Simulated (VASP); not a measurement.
# Au (Pm-3m) in VASP: notebook, part 2 of 3

VASP 6.6.1. Earlier steps stand in the parts before.

### Step 3. Electric field gradients, PBE (volume scaled by 1.06)

Contents of INCAR:

```
SYSTEM = Au
PREC = Accurate
ENCUT = 520
EDIFF = 1E-8
ISMEAR = -1
SIGMA = 0.08
LREAL = .False.
LASPH = .True.
NELM = 60
ALGO = Normal
ISIF = 2
LWAVE = .False.
LCHARG = .False.
GGA = PE
LEFG = .True.
NBANDS = 12
```

Contents of KPOINTS:

```
regular mesh
0
Gamma
  12 12 12
  0 0 0
```

Contents of POSCAR:

```
Au
1.0
    2.8017749104      0.0000000000      0.0000000000
    0.0000000000      2.8017749104      0.0000000000
    0.0000000000      0.0000000000      2.8017749104
Au
1
Direct
    0.0000000000      0.0000000000      0.0000000000
```

Potentials or basis: VASP PAW PBE potentials, release 64 (Au).

On the command line:

```console
> cat potpaw_PBE.64/Au/POTCAR > POTCAR
> mpirun -np 1 vasp_std > vasp.out
```

OUTCAR:

```text
SYSTEM = Au
   PREC = Accurate
   ENCUT = 520
   EDIFF = 1E-8
   ISMEAR = -1
   LREAL = .False.
   LASPH = .True.
   NELM = 60
   ISIF = 2
   GGA = PE

 ion  position               nearest neighbor table
   1  0.000  0.000  0.000-

  LATTYP: Found a simple cubic cell.
 ALAT       =     2.8017749104

  Lattice vectors:

 A1 = (   2.8017749104,   0.0000000000,   0.0000000000)
 A2 = (   0.0000000000,   2.8017749104,   0.0000000000)
 A3 = (   0.0000000000,   0.0000000000,   2.8017749104)

Analysis of symmetry for initial positions (statically):
=====================================================================
 Subroutine PRICEL returns:
 Original cell was already a primitive cell.

 Routine SETGRP: Setting up the symmetry group for a
 simple cubic supercell.

 Subroutine GETGRP returns: Found 48 space group operations
 (whereof 48 operations were pure point group operations)
 out of a pool of 48 trial point group operations.

The static configuration has the point symmetry O_h .

Analysis of symmetry for dynamics (positions and initial velocities):
=====================================================================
 Subroutine PRICEL returns:
 Original cell was already a primitive cell.

 Routine SETGRP: Setting up the symmetry group for a
 simple cubic supercell.

 Subroutine GETGRP returns: Found 48 space group operations
 (whereof 48 operations were pure point group operations)
 out of a pool of 48 trial point group operations.

The dynamic configuration has the point symmetry O_h .

 Subroutine INISYM returns: Found 48 space group operations
 (whereof 48 operations are pure point group operations),
 and found     1 'primitive' translations

----------------------------------------------------------------------------------------

                                     Primitive cell

  volume of cell :      21.9938

  direct lattice vectors                    reciprocal lattice vectors
     2.801774910  0.000000000  0.000000000     0.356916609  0.000000000  0.000000000
     0.000000000  2.801774910  0.000000000     0.000000000  0.356916609  0.000000000
     0.000000000  0.000000000  2.801774910     0.000000000  0.000000000  0.356916609

  length of vectors
     2.801774910  2.801774910  2.801774910     0.356916609  0.356916609  0.356916609

  position of ions in fractional coordinates (direct lattice)
     0.000000000  0.000000000  0.000000000

  ion indices of the primitive-cell ions
   primitive index   ion index
                 1           1

----------------------------------------------------------------------------------------

 KPOINTS: regular mesh

Automatic generation of k-mesh.
 Grid dimensions read from file:
 generate k-points for:   12   12   12

 Generating k-lattice:

  Cartesian coordinates                     Fractional coordinates (reciprocal lattice)
     0.029743051  0.000000000  0.000000000     0.083333333  0.000000000  0.000000000
[... 73 lines left out ...]
   EFERMI =   0.00;   METHOD = LEGACY
   ISMEAR =    -1;   SIGMA  =   0.08  broadening in eV -4-tet -1-fermi 0-gaus
   EFERMI_NEDOS =   21; number of points for ismear=-14 and -15
   IALGO  =     38    algorithm
   IMIX   =      4    mixing-type and parameters
     AMIX     =   0.40;   BMIX     =  1.00
     AMIX_MAG =   1.60;   BMIX_MAG =  1.00
  volume/ion in A,a.u.               =      21.99       148.42
  Fermi-wavevector in a.u.,A,eV,Ry     =   1.299489  2.455677 22.975760  1.688671
  Thomas-Fermi vector in A             =   2.430749
   LORBIT       =      0    0 simple, 1 ext, 2 COOP (PROOUT), +10 PAW based schemes
   GGA     = PE    functional components
   LHFCALC =     F    Hartree Fock is set to
   AEXX    =    0.0000 exact exchange contribution
   IVDW    =     0    specifies the selected vdW correction
   LEPSILON=     F    determine dielectric tensor
   LRPA    =     F    only Hartree local field effects (RPA)
 non-spin polarized calculation
  energy-cutoff  :      520.00
  volume of cell :       21.99
 maximum number of plane-waves:       624
 NGX is ok and might be reduce to    24
   NGX = 11   NGY = 11   NGZ = 11

 number of electron      10.9999999 magnetization

 Free energy of the ion-electron system (eV)
  ---------------------------------------------------
  ext. energy  EPLUGINS =         0.00000000
  ---------------------------------------------------
  free energy    TOTEN  =        -3.00232601 eV

  energy without entropy =       -2.99559509  energy(sigma->0) =       -2.99896055

 E-fermi :   5.5724     XC(G=0): -11.0995

 val. band max:        5.5126836409   @ k =   0.4167   0.2500   0.0000
 cond. band min:       5.5967937536   @ k =   0.4167   0.1667   0.1667
 fundamental gap:      0.0841101126
 Fermi energy:         5.5723823623

 k-point     1 :       0.0000    0.0000    0.0000
  band No.  band energies     occupation
      1      -1.7443      2.00000
      2       0.3120      2.00000
      3       0.3120      2.00000
      4       4.0889      2.00000
      5       4.0889      2.00000
      6       4.0889      2.00000
      7      19.0533      0.00000
      8      19.0533      0.00000
      9      19.0533      0.00000
     10      23.5832      0.00000
     11      25.9533      0.00000
     12      25.9533      0.00000
[... 331 lines left out ...]
 k-point    24 :       0.4167    0.3333    0.0000
  band No.  band energies     occupation
      1       0.7705      2.00000
      2       0.9260      2.00000
      3       3.0514      2.00000
      4       3.2936      2.00000
      5       3.5180      2.00000
      6       6.1177      0.00219
      7      10.3408      0.00000
      8      14.6621      0.00000
      9      18.8844      0.00000
     10      24.7816      0.00000
     11      27.0615      0.00000
     12      27.1379      0.00000

 [... further k-points ...]

------------------------ aborting loop because EDIFF is reached ----------------------------------------

  FORCE on cell =-STRESS in cart. coord.  units (eV):
  Direction    XX          YY          ZZ          XY          YZ          ZX
  --------------------------------------------------------------------------------------
  -------------------------------------------------------------------------------------
  Total       -0.7271606     -0.7271606     -0.7271606     -0.0000000      0.0000000     -0.0000000
  in kB      -52.9713714    -52.9713714    -52.9713714     -0.0000000      0.0000000     -0.0000000
  external PRESSURE =     -52.9713714 kB  Pullay stress =       0.0000000 kB

 VOLUME and BASIS-vectors are now :
 -----------------------------------------------------------------------------
  energy-cutoff  :      520.00
  volume of cell :       21.99
      direct lattice vectors                 reciprocal lattice vectors
     2.801774910  0.000000000  0.000000000     0.356916609  0.000000000  0.000000000
     0.000000000  2.801774910  0.000000000     0.000000000  0.356916609  0.000000000
     0.000000000  0.000000000  2.801774910     0.000000000  0.000000000  0.356916609

 POSITION                                       TOTAL-FORCE (eV/Angst)
 -----------------------------------------------------------------------------------
      0.00000      0.00000      0.00000         0.000000      0.000000      0.000000
 -----------------------------------------------------------------------------------
    total drift:                                0.000000     -0.000000      0.000000

  FREE ENERGIE OF THE ION-ELECTRON SYSTEM (eV)
  ---------------------------------------------------
  free  energy   TOTEN  =        -3.0023260124 eV

  energy  without entropy=       -2.9955950895  energy(sigma->0) =       -2.99896055

 Electric field gradients (V/A^2)
---------------------------------------------------------------------
 ion       V_xx      V_yy      V_zz      V_xy      V_xz      V_yz
---------------------------------------------------------------------
   1       0.000     0.000     0.000    -0.000    -0.000    -0.000
---------------------------------------------------------------------

 Electric field gradients after diagonalization (V/A^2)
 (convention: |V_zz| > |V_xx| > |V_yy|)
----------------------------------------------------------------------
 ion       V_xx      V_yy      V_zz     asymmetry (V_yy - V_xx)/ V_zz
----------------------------------------------------------------------
   1       0.000     0.000     0.000      -0.476
----------------------------------------------------------------------

           NMR quadrupolar parameters

 Cq : quadrupolar parameter    Cq=e*Q*V_zz/h
 eta: asymmetry parameters     (V_yy - V_xx)/ V_zz
 Q  : nuclear electric quadrupole moment in mb (millibarn)
----------------------------------------------------------------------
 ion       Cq(MHz)       eta       Q (mb)
----------------------------------------------------------------------
   1       0.000      -0.476       1.000
----------------------------------------------------------------------
```

OSZICAR:

```text
N       E                     dE             d eps       ncg     rms          rms(c)
DAV:   1     0.462650117108E+02    0.46265E+02   -0.53676E+03  2136   0.791E+02
DAV:   2    -0.260771358798E+01   -0.48873E+02   -0.45868E+02  2328   0.172E+02
DAV:   3    -0.326002952398E+01   -0.65232E+00   -0.65174E+00  2408   0.196E+01
DAV:   4    -0.326262631805E+01   -0.25968E-02   -0.25967E-02  2300   0.140E+00
DAV:   5    -0.326265205741E+01   -0.25739E-04   -0.25739E-04  2388   0.140E-01    0.552E+00
DAV:   6    -0.301108243582E+01    0.25157E+00   -0.89063E-01  2104   0.704E+00    0.395E+00
DAV:   7    -0.300407097873E+01    0.70115E-02   -0.15462E-02  2296   0.999E-01    0.228E+00
DAV:   8    -0.300232135476E+01    0.17496E-02   -0.11374E-03  2236   0.242E-01    0.954E-02
DAV:   9    -0.300231900345E+01    0.23513E-05   -0.64560E-05  2276   0.604E-02    0.130E-02
DAV:  10    -0.300232606371E+01   -0.70603E-05   -0.54045E-06  2304   0.209E-02    0.932E-04
DAV:  11    -0.300232601976E+01    0.43953E-07   -0.67076E-08  2280   0.170E-03    0.498E-04
DAV:  12    -0.300232601236E+01    0.73918E-08   -0.16914E-08  2260   0.105E-03
   1 F= -.30023260E+01 E0= -.29989606E+01  d E =-.673092E-02
```

Run time: 17 s. Hardware: 1 thread of Intel Xeon 8259CL, shared host; peak memory 0.15 GiB.

What came out:

| Item | Value |
| --- | --- |
| Free energy | -3.0023 eV |
| Pressure | -5.3 GPa |

Caveat: without QUAD_EFG the Cq values of the log hold for a quadrupole moment of 1 mb, not for the nuclei; spin-orbit coupling is left out, which moves the levels of the heavy elements.

### Step 4. Electric field gradients, PBE (volume scaled by 0.9405)

Contents of INCAR:

```
PREC     = Accurate       # precision mode
ENCUT    = 400            # plane-wave cutoff, eV
EDIFF    = 1E-8           # SCF threshold, eV
ISMEAR   = -1             # smearing method
SIGMA    = 0.08           # smearing width, eV
LREAL    = F              # projectors in reciprocal space
LASPH    = T              # aspherical terms in the spheres
NELM     = 120            # most SCF steps
ALGO     = Normal         # electronic algorithm
ISIF     = 2              # what is computed and relaxed
LWAVE    = F              # write WAVECAR
LCHARG   = F              # write CHGCAR
GGA      = PE             # functional
LEFG     = T            
NBANDS   = 12             # bands
GGA_COMPAT= F
```

Contents of KPOINTS:

```
Automatic mesh
0
Gamma
  12 12 12
```

Contents of POSCAR:

```
Au
1.0
    2.6922634386      0.0000000000      0.0000000000
    0.0000000000      2.6922634386      0.0000000000
    0.0000000000      0.0000000000      2.6922634386
Au
1
Direct
    0.0000000000      0.0000000000      0.0000000000
```

Potentials or basis: VASP PAW PBE potentials, release 64 (Au).

On the command line:

```console
> cat potpaw_PBE.64/Au/POTCAR > POTCAR
> mpirun -np 1 vasp_std > vasp.out
```

OUTCAR:

```text
PREC = Accurate
   ENCUT = 400
   EDIFF = 1E-8
   ISMEAR = -1
   LREAL = F
   LASPH = T
   NELM = 120
   ISIF = 2
   GGA = PE

 ion  position               nearest neighbor table
   1  0.000  0.000  0.000-

  LATTYP: Found a simple cubic cell.
 ALAT       =     2.6922634386

  Lattice vectors:

 A1 = (   2.6922634386,   0.0000000000,   0.0000000000)
 A2 = (   0.0000000000,   2.6922634386,   0.0000000000)
 A3 = (   0.0000000000,   0.0000000000,   2.6922634386)

Analysis of symmetry for initial positions (statically):
=====================================================================
 Subroutine PRICEL returns:
 Original cell was already a primitive cell.

 Routine SETGRP: Setting up the symmetry group for a
 simple cubic supercell.

 Subroutine GETGRP returns: Found 48 space group operations
 (whereof 48 operations were pure point group operations)
 out of a pool of 48 trial point group operations.

The static configuration has the point symmetry O_h .

Analysis of symmetry for dynamics (positions and initial velocities):
=====================================================================
 Subroutine PRICEL returns:
 Original cell was already a primitive cell.

 Routine SETGRP: Setting up the symmetry group for a
 simple cubic supercell.

 Subroutine GETGRP returns: Found 48 space group operations
 (whereof 48 operations were pure point group operations)
 out of a pool of 48 trial point group operations.

The dynamic configuration has the point symmetry O_h .

 Subroutine INISYM returns: Found 48 space group operations
 (whereof 48 operations are pure point group operations),
 and found     1 'primitive' translations
[... 160 lines left out ...]
     11      28.9209      0.00000
     12      28.9209      0.00000
[... 331 lines left out ...]
 k-point    24 :       0.4167    0.3333    0.0000
  band No.  band energies     occupation
      1       1.6160      2.00000
      2       1.7649      2.00000
      3       4.3816      2.00000
      4       4.6821      2.00000
      5       4.8997      2.00000
      6       7.6763      0.00170
      7      12.2249      0.00000
      8      17.1321      0.00000
      9      21.2673      0.00000
     10      27.0498      0.00000
     11      29.5931      0.00000
     12      29.9458      0.00000

 [... further k-points ...]

------------------------ aborting loop because EDIFF is reached ----------------------------------------

  FORCE on cell =-STRESS in cart. coord.  units (eV):
  Direction    XX          YY          ZZ          XY          YZ          ZX
  --------------------------------------------------------------------------------------
  -------------------------------------------------------------------------------------
  Total        0.9044736      0.9044736      0.9044736      0.0000000     -0.0000000     -0.0000000
  in kB       74.2598079     74.2598079     74.2598079      0.0000000     -0.0000000     -0.0000000
  external PRESSURE =      74.2598079 kB  Pullay stress =       0.0000000 kB

 VOLUME and BASIS-vectors are now :
 -----------------------------------------------------------------------------
  energy-cutoff  :      400.00
  volume of cell :       19.51
      direct lattice vectors                 reciprocal lattice vectors
     2.692263439  0.000000000  0.000000000     0.371434677  0.000000000  0.000000000
     0.000000000  2.692263439  0.000000000     0.000000000  0.371434677  0.000000000
     0.000000000  0.000000000  2.692263439     0.000000000  0.000000000  0.371434677

 POSITION                                       TOTAL-FORCE (eV/Angst)
 -----------------------------------------------------------------------------------
      0.00000      0.00000      0.00000         0.000000      0.000000      0.000000
 -----------------------------------------------------------------------------------
    total drift:                               -0.000000      0.000000      0.000000

  FREE ENERGIE OF THE ION-ELECTRON SYSTEM (eV)
  ---------------------------------------------------
  free  energy   TOTEN  =        -2.9973605994 eV

  energy  without entropy=       -2.9900502794  energy(sigma->0) =       -2.99370544

 Electric field gradients (V/A^2)
---------------------------------------------------------------------
 ion       V_xx      V_yy      V_zz      V_xy      V_xz      V_yz
---------------------------------------------------------------------
   1      -0.000     0.000     0.000    -0.000    -0.000     0.000
---------------------------------------------------------------------

 Electric field gradients after diagonalization (V/A^2)
 (convention: |V_zz| > |V_xx| > |V_yy|)
----------------------------------------------------------------------
 ion       V_xx      V_yy      V_zz     asymmetry (V_yy - V_xx)/ V_zz
----------------------------------------------------------------------
   1      -0.000     0.000     0.000       0.385
----------------------------------------------------------------------

           NMR quadrupolar parameters

 Cq : quadrupolar parameter    Cq=e*Q*V_zz/h
 eta: asymmetry parameters     (V_yy - V_xx)/ V_zz
 Q  : nuclear electric quadrupole moment in mb (millibarn)
----------------------------------------------------------------------
 ion       Cq(MHz)       eta       Q (mb)
----------------------------------------------------------------------
   1       0.000       0.385       1.000
----------------------------------------------------------------------
```

OSZICAR:

```text
N       E                     dE             d eps       ncg     rms          rms(c)
DAV:   1     0.372478191624E+02    0.37248E+02   -0.47269E+03  2256   0.639E+02
DAV:   2    -0.286932008868E+01   -0.40117E+02   -0.37856E+02  2328   0.156E+02
DAV:   3    -0.328463250026E+01   -0.41531E+00   -0.41504E+00  2356   0.154E+01
DAV:   4    -0.328639698822E+01   -0.17645E-02   -0.17644E-02  2316   0.113E+00
DAV:   5    -0.328641357245E+01   -0.16584E-04   -0.16584E-04  2384   0.107E-01    0.765E+00
DAV:   6    -0.301202761003E+01    0.27439E+00   -0.84455E-01  2132   0.708E+00    0.520E+00
DAV:   7    -0.299992831647E+01    0.12099E-01   -0.25554E-02  2308   0.128E+00    0.278E+00
DAV:   8    -0.299735458533E+01    0.25737E-02   -0.10777E-03  2220   0.245E-01    0.137E-01
DAV:   9    -0.299735467486E+01   -0.89529E-07   -0.19085E-05  2272   0.334E-02    0.167E-02
DAV:  10    -0.299736073692E+01   -0.60621E-05   -0.31685E-06  2264   0.159E-02    0.230E-03
DAV:  11    -0.299736062743E+01    0.10949E-06   -0.40283E-08  2300   0.119E-03    0.476E-04
DAV:  12    -0.299736061585E+01    0.11580E-07   -0.40488E-09  1544   0.563E-04    0.419E-04
DAV:  13    -0.299736059683E+01    0.19022E-07   -0.71664E-10  1160   0.176E-04    0.419E-05
DAV:  14    -0.299736059943E+01   -0.26034E-08   -0.28332E-11  1108   0.476E-05
   1 F= -.29973606E+01 E0= -.29937054E+01  d E =-.731032E-02
```

It took 7.1 s on 1 thread of Intel Xeon Platinum 8488C (Sapphire Rapids), shared host; peak memory 0.12 GiB.

Results:

- Free energy: -2.9974 eV
- Pressure: 7.4 GPa

Caveat: without QUAD_EFG the Cq values of the log hold for a quadrupole moment of 1 mb, not for the nuclei; spin-orbit coupling is left out, which moves the levels of the heavy elements.

(Continued in part 3 of 3.)
